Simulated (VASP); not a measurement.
# Mg5Te2 (P-3m1) in VASP: single point with PBE

Aim: the single point of Mg5Te2 with PBE.

Everything below comes from runs of VASP 6.6.1. Logs are shortened: lines on timing, memory, paths and dates and some standing lists are left out, and cuts for length are marked.

### Step 1. The cell of the first run

The structure is trigonal, space group P-3m1 (No. 164). The conventional cell has a = 4.243 Å, b = 4.243 Å, c = 12.381 Å, α = 90.00°, β = 90.00°, γ = 120.00°. Mg (site symmetry 3m) has 3 Te at 2.98 Å and 4 Mg at 3.11 to 3.59 Å within 3.9 Å. Within 3.9 Å of Mg (site symmetry 3m) lie 7 Mg at 2.97 to 3.59 Å and 1 Te at 3.61 Å. Within 4.0 Å of Mg (site symmetry -3m) lie 6 Te at 3.01 Å. Within 3.9 Å of Te (site symmetry 3m) lie 7 Mg at 2.98 to 3.61 Å.

### Step 2. Single point, PBE

The input, INCAR:

```
PREC = Accurate
ENCUT = 600
EDIFF = 1E-6
ISMEAR = 0
SIGMA = 0.2
LREAL = False
LASPH = True
NELM = 120
ALGO = Normal
ISIF = 2
LWAVE = False
LCHARG = False
GGA = PE
NBANDS = 20
GGA_COMPAT = False
```

The input, KPOINTS:

```
Automatic mesh
0
Gamma
  6 6 2
```

The input, POSCAR:

```
Mg5Te2
1.0
    4.2426663091      0.0000000000      0.0000000000
   -2.1213331545      3.6742568035      0.0000000000
    0.0000000000      0.0000000000     12.3806950340
Mg Te
5 2
Direct
    0.3333333333      0.6666666667      0.7226150210
    0.6666666667      0.3333333333      0.5675881393
    0.6666666667      0.3333333333      0.2773849790
    0.3333333333      0.6666666667      0.4324118607
    1.0000000000      0.0000000000      0.0000000000
    0.6666666667      0.3333333333      0.8592344640
    0.3333333333      0.6666666667      0.1407655360
```

Potentials or basis: VASP PAW PBE potentials, release 64 (Mg, Te).

Launch:

```bash
> cat potpaw_PBE.64/Mg/POTCAR potpaw_PBE.64/Te/POTCAR > POTCAR
> mpirun -np 1 vasp_std > vasp.out
```

OUTCAR:

```text
PREC = Accurate
   ENCUT = 600
   EDIFF = 1E-6
   ISMEAR = 0
   LREAL = False
   LASPH = True
   NELM = 120
   ISIF = 2
   GGA = PE

 ion  position               nearest neighbor table
   1  0.333  0.667  0.723-   6 2.98   6 2.98   6 2.98   2 3.11   2 3.11   2 3.11   4 3.59
   2  0.667  0.333  0.568-   4 2.97   4 2.97   4 2.97   1 3.11   1 3.11   1 3.11   3 3.59   6 3.61

   3  0.667  0.333  0.277-   7 2.98   7 2.98   7 2.98   4 3.11   4 3.11   4 3.11   2 3.59
   4  0.333  0.667  0.432-   2 2.97   2 2.97   2 2.97   3 3.11   3 3.11   3 3.11   1 3.59   7 3.61

   5  0.000  0.000  0.000-   6 3.01   7 3.01   6 3.01   7 3.01   6 3.01   7 3.01
   6  0.667  0.333  0.859-   1 2.98   1 2.98   1 2.98   5 3.01   5 3.01   5 3.01   2 3.61
   7  0.333  0.667  0.141-   3 2.98   3 2.98   3 2.98   5 3.01   5 3.01   5 3.01   4 3.61

  LATTYP: Found a hexagonal cell.
 ALAT       =     4.2426663091
 C/A-ratio  =     2.9181401817

  Lattice vectors:

 A1 = (   4.2426663091,   0.0000000000,   0.0000000000)
 A2 = (  -2.1213331545,   3.6742568035,   0.0000000000)
 A3 = (   0.0000000000,   0.0000000000,  12.3806950340)

Analysis of symmetry for initial positions (statically):
=====================================================================
 Subroutine PRICEL returns:
 Original cell was already a primitive cell.

 Routine SETGRP: Setting up the symmetry group for a
 hexagonal supercell.

 Subroutine GETGRP returns: Found 12 space group operations
 (whereof 12 operations were pure point group operations)
 out of a pool of 24 trial point group operations.

The static configuration has the point symmetry D_3d.

Analysis of symmetry for dynamics (positions and initial velocities):
=====================================================================
 Subroutine PRICEL returns:
 Original cell was already a primitive cell.

 Routine SETGRP: Setting up the symmetry group for a
 hexagonal supercell.

 Subroutine GETGRP returns: Found 12 space group operations
 (whereof 12 operations were pure point group operations)
 out of a pool of 24 trial point group operations.

The dynamic configuration has the point symmetry D_3d.

 Subroutine INISYM returns: Found 12 space group operations
 (whereof 12 operations are pure point group operations),
[... 94 lines left out ...]
   NELM   =    120;   NELMIN=  2; NELMDL= -5     # of ELM steps
   EDIFF  = 0.1E-05   stopping-criterion for ELM
   LREAL  =      F    real-space projection
   EDIFFG = 0.1E-04   stopping-criterion for IOM
   NSW    =      0    number of steps for IOM
   IBRION =     -1    ionic relax: 0-MD 1-quasi-New 2-CG
   NFREE  =      0    steps in history (QN), initial steepest desc. (CG)
   ISIF   =      2    stress and relaxation
   ISYM   =      2    0-nonsym 1-usesym 2-fastsym
   POTIM  = 0.5000    time-step for ionic-motion
   TEBEG  =    0.0;   TEEND  =   0.0 temperature during run
   PSTRESS=    0.0 pullay stress
   NELECT =      22.0000    total number of electrons
   NUPDOWN=      -1.0000    fix difference up-down
   EMIN   =  10.00;   EMAX   =-10.00  energy-range for DOS
   EFERMI =   0.00;   METHOD = LEGACY
   ISMEAR =     0;   SIGMA  =   0.20  broadening in eV -4-tet -1-fermi 0-gaus
   EFERMI_NEDOS =   21; number of points for ismear=-14 and -15
   IALGO  =     38    algorithm
   IMIX   =      4    mixing-type and parameters
     AMIX     =   0.40;   BMIX     =  1.00
     AMIX_MAG =   1.60;   BMIX_MAG =  1.00
  volume/ion in A,a.u.               =      27.57       186.06
  Fermi-wavevector in a.u.,A,eV,Ry     =   0.793776  1.500019  8.572762  0.630080
  Thomas-Fermi vector in A             =   1.899778
   LORBIT       =      0    0 simple, 1 ext, 2 COOP (PROOUT), +10 PAW based schemes
   GGA     = PE    functional components
   LHFCALC =     F    Hartree Fock is set to
   AEXX    =    0.0000 exact exchange contribution
   IVDW    =     0    specifies the selected vdW correction
   LEPSILON=     F    determine dielectric tensor
   LRPA    =     F    only Hartree local field effects (RPA)
 non-spin polarized calculation
 Gauss-broadening in eV      SIGMA  =   0.20
  energy-cutoff  :      600.00
  volume of cell :      193.00
 maximum number of plane-waves:      6511
 NGX is ok and might be reduce to    36

 number of electron      21.9999999 magnetization

 Free energy of the ion-electron system (eV)
  ---------------------------------------------------
  ext. energy  EPLUGINS =         0.00000000
  ---------------------------------------------------
  free energy    TOTEN  =       -15.61391494 eV

  energy without entropy =      -15.54623601  energy(sigma->0) =      -15.58007548

 E-fermi :   3.8618     XC(G=0):  -8.4496

 val. band max:        3.8226001490   @ k =   0.0000   0.0000   0.0000
 cond. band min:       3.8637500081   @ k =   0.3333   0.1667   0.0000
 fundamental gap:      0.0411498591
 Fermi energy:         3.8617562547

 k-point     1 :       0.0000    0.0000    0.0000
  band No.  band energies     occupation
      1      -8.4825      2.00000
      2      -7.9831      2.00000
      3      -2.3333      2.00000
      4      -0.7810      2.00000
      5      -0.7458      2.00000
      6       2.1918      2.00000
[... 311 lines left out ...]
     19       9.1243      0.00000
     20       9.1243      0.00000

------------------------ aborting loop because EDIFF is reached ----------------------------------------

  FORCE on cell =-STRESS in cart. coord.  units (eV):
  Direction    XX          YY          ZZ          XY          YZ          ZX
  --------------------------------------------------------------------------------------
  -------------------------------------------------------------------------------------
  Total       -0.1002983     -0.1002983      0.3871226     -0.0000000      0.0000000      0.0000000
  in kB       -0.8326272     -0.8326272      3.2137024     -0.0000000      0.0000000      0.0000000
  external PRESSURE =       0.5161493 kB  Pullay stress =       0.0000000 kB

 VOLUME and BASIS-vectors are now :
 -----------------------------------------------------------------------------
  energy-cutoff  :      600.00
  volume of cell :      193.00
      direct lattice vectors                 reciprocal lattice vectors
     4.242666309  0.000000000  0.000000000     0.235700837  0.136081942  0.000000000
    -2.121333154  3.674256804  0.000000000     0.000000000  0.272163883  0.000000000
     0.000000000  0.000000000 12.380695034     0.000000000  0.000000000  0.080770910

 POSITION                                       TOTAL-FORCE (eV/Angst)
 -----------------------------------------------------------------------------------
     -0.00000      2.44950      8.94648         0.000000      0.000000      0.064514
      2.12133      1.22475      7.02714         0.000000      0.000000      0.062920
      2.12133      1.22475      3.43422         0.000000     -0.000000     -0.064514
     -0.00000      2.44950      5.35356         0.000000      0.000000     -0.062920
      0.00000      0.00000      0.00000         0.000000      0.000000      0.000000
      2.12133      1.22475     10.63792        -0.000000      0.000000     -0.015662
     -0.00000      2.44950      1.74278         0.000000     -0.000000      0.015662
 -----------------------------------------------------------------------------------
    total drift:                                0.000000     -0.000000     -0.000000

  FREE ENERGIE OF THE ION-ELECTRON SYSTEM (eV)
  ---------------------------------------------------
  free  energy   TOTEN  =       -15.6139149437 eV

  energy  without entropy=      -15.5462360139  energy(sigma->0) =      -15.58007548
```

stdout:

```text
POSCAR found type information on POSCAR MgTe
 POSCAR found :  2 types and       7 ions
 scaLAPACK will be used
 LDA part: xc-table for (Slater+PW92), standard interpolation
 POSCAR, INCAR and KPOINTS ok, starting setup
 FFT: planning ... GRIDC
 FFT: planning ... GRID_SOFT
 FFT: planning ... GRID
 WAVECAR not read
 entering main loop
```

Run time: 2 min. Hardware: 1 thread of Intel Xeon 8481C, shared host; peak memory 0.37 GiB.

What came out:

| Quantity | Value |
| --- | --- |
| Free energy | -15.6139 eV |
| Pressure | 0.1 GPa |
| Largest force | 0.065 eV/Å |
| Band gap on the k mesh | zero (bands 11 and 12 overlap by 2.03 eV) |

Forces in eV/Å, atoms in the order of the input:
```
Mg   0.000  0.000  0.065
Mg   0.000  0.000  0.063
Mg   0.000  0.000 -0.065
Mg   0.000  0.000 -0.063
Mg   0.000  0.000  0.000
Te   0.000  0.000 -0.016
Te   0.000  0.000  0.016
```

Stress tensor (GPa, compression positive):
```
-0.08  0.00  0.00
 0.00 -0.08  0.00
 0.00  0.00  0.32
```

Levels at points of the mesh, in eV from the Fermi level:
| k point | band 8 | band 9 | band 10 | band 11 | band 12 | band 13 | band 14 | band 15 |
| --- | --- | --- | --- | --- | --- | --- | --- | --- |
| (0.00, 0.00, 0.00) | -1.44 | -1.44 | -1.18 | -0.04 | 1.92 | 2.41 | 3.49 | 3.49 |
| (0.50, 0.00, 0.00) | -2.66 | -2.36 | -2.19 | -0.92 | -0.58 | 0.75 | 1.45 | 1.76 |
| (0.00, 0.00, 0.50) | -1.67 | -1.44 | -1.44 | 1.45 | 1.64 | 2.04 | 3.28 | 3.28 |
| (0.50, 0.00, 0.50) | -2.76 | -2.45 | -2.19 | -0.52 | -0.47 | 0.65 | 1.52 | 1.88 |

Caveat: spin-orbit coupling is left out, which moves the levels of the heavy elements.

The gap in the log of VASP goes by the Fermi energy; the results here count the filled bands.